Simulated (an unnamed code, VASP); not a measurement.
**One calculation of AlB2P3, two programs**

The input INCAR:

```
PREC = Accurate
ENCUT = 640
EDIFF = 1E-7
ISMEAR = 0
SIGMA = 0.1
LREAL = F
LASPH = T
NELM = 300
ALGO = All
ISIF = 3
LWAVE = F
LCHARG = F
GGA = PE
IBRION = 2
NSW = 90
EDIFFG = -0.04
GGA_COMPAT = F
NELMIN = 4
ISEARCH = 1
KPAR = 4
```

Contents of KPOINTS:

```
regular mesh
0
Gamma
  6 6 2
```

The input POSCAR:

```
AlB2P3
1.0
    3.1995789200      0.0000000000      0.0000000000
    0.0000000000      3.1995789200      0.0000000000
    0.0000000000      0.0000000000      9.2349996700
Al B P
1 2 3
Direct
    0.5000000000      0.5000000000      0.1713354600
    0.0000000000      0.0000000000      0.9999432600
    0.5000000000      0.5000000000      0.5015775000
    0.0000000000      0.0000000000      0.6746923900
    0.0000000000      0.0000000000      0.3274696500
    0.5000000000      0.5000000000      0.8249817500
```

Input for the unnamed code:

```yaml
crystal:
  lattice:
    - [3.19957892, 0.0, 0.0]
    - [0.0, 3.19957892, 0.0]
    - [0.0, 0.0, 9.23499967]
  atoms:
    - { symbol: Al, position: [0.5, 0.5, 0.17133546] }
    - { symbol: B, position: [0.0, 0.0, 0.99994326] }
    - { symbol: B, position: [0.5, 0.5, 0.5015775] }
    - { symbol: P, position: [0.0, 0.0, 0.67469239] }
    - { symbol: P, position: [0.0, 0.0, 0.32746965] }
    - { symbol: P, position: [0.5, 0.5, 0.82498175] }
basis:
  ecutwfc: 420
kpoints:
  mp_grid: { grid: [6, 6, 2] }
hamiltonian:
  xc: pbe
scf:
  occupations: { method: gaussian, width: 0.1 }
  lower_state_search: "off"
output:
  forces: true
  stress: true
  eigenvalues: true
relax:
  adjacent_minimum: "off"
  f_tol: 0.04
  max_steps: 70
  cell: { stress_tol: 0.4 }
```

Change from the starting cell: species swapped into the MnAl2Cr3 type (P4mm, No. 99).

Alike in both runs: task relaxation of cell and atoms; functional PBE; k mesh 6 × 6 × 2; occupations gaussian, width 0.1 eV; no spin polarisation.

|  | VASP | unnamed code |
| --- | --- | --- |
| version | VASP 6.6.1 | unnamed code |
| potentials or method | VASP PAW PBE potentials, release 64 (Al, B, P) | scalar-relativistic, plane waves, PAW |
| plane-wave cutoff (eV) | 640 | 420 |
| valence electrons in the cell | 24 | 24 |

|  | VASP | unnamed code | unnamed code less VASP |
| --- | --- | --- | --- |
| gap on the k mesh at the Fermi level, each at its own relaxed structure (eV) | none | none | - |
| relaxed volume (Å³/atom) | 14.71 | 14.87 | +0.168 |
| relaxed length of the cell vector where the two differ most in proportion (Å) | 10.983 | 11.146 | +0.1630 |

A gap of «none» marks a metal or a gap that the smearing closes.

Noted on VASP's run: too few bands were computed for a metal, which touches its energy and stress.

How long it took:

- unnamed code: 212 s of wall time on 1 thread of an Intel Xeon at 2.5 GHz (Skylake/Cascade Lake), started by `dft run input.yaml --threads 1 --pin off --max-ram 2560MiB --backend cpu --events-out ev --progress --plain --runs-dir out`.

Each run was timed once on a host shared with other jobs, which can slow it. The unnamed code's time covers its whole relaxation, of 29 steps. The unnamed code was a development build. These times show the scale of the cost.
